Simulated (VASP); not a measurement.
A run of VASP 6.6.1:

File INCAR:

```
SYSTEM = KBe2
PREC = Accurate ; ENCUT = 600
EDIFF = 1E-6 ; ISMEAR = 0
SIGMA = 0.1 ; LREAL = .False.
LASPH = .True. ; NELM = 120
ALGO = Normal ; ISIF = 2
LWAVE = .False. ; LCHARG = .False.
GGA = PE ; NBANDS = 14
GGA_COMPAT = .False.
```

File KPOINTS:

```
regular mesh
0
Gamma
  12 12 10
  0 0 0
```

POSCAR

```
KBe2
1.0
    3.8432568449      0.0000000000      0.0000000000
   -1.9216284225      3.3283580610      0.0000000000
    0.0000000000      0.0000000000      5.3959869244
K Be
1 2
Direct
    0.0000000000      0.0000000000      0.5000000000
    0.3333333333      0.6666666667      0.0000000000
    0.6666666667      0.3333333333      0.0000000000
```

Potentials or basis: VASP PAW PBE potentials, release 64 (K_sv, Be).

Launch:

```sh
$ cat potpaw_PBE.64/K_sv/POTCAR potpaw_PBE.64/Be/POTCAR > POTCAR
$ mpirun -np 1 vasp_std > vasp.out
```

Hardware: 1 thread of Intel Xeon 8481C, with other jobs on the host.

Q: Estimate the wall time of this run.

A: Run time: 2.5 min on 1 thread of Intel Xeon 8481C, on a shared host, peak memory 0.3 GiB. Counts: scf iterations 15, k points 114.
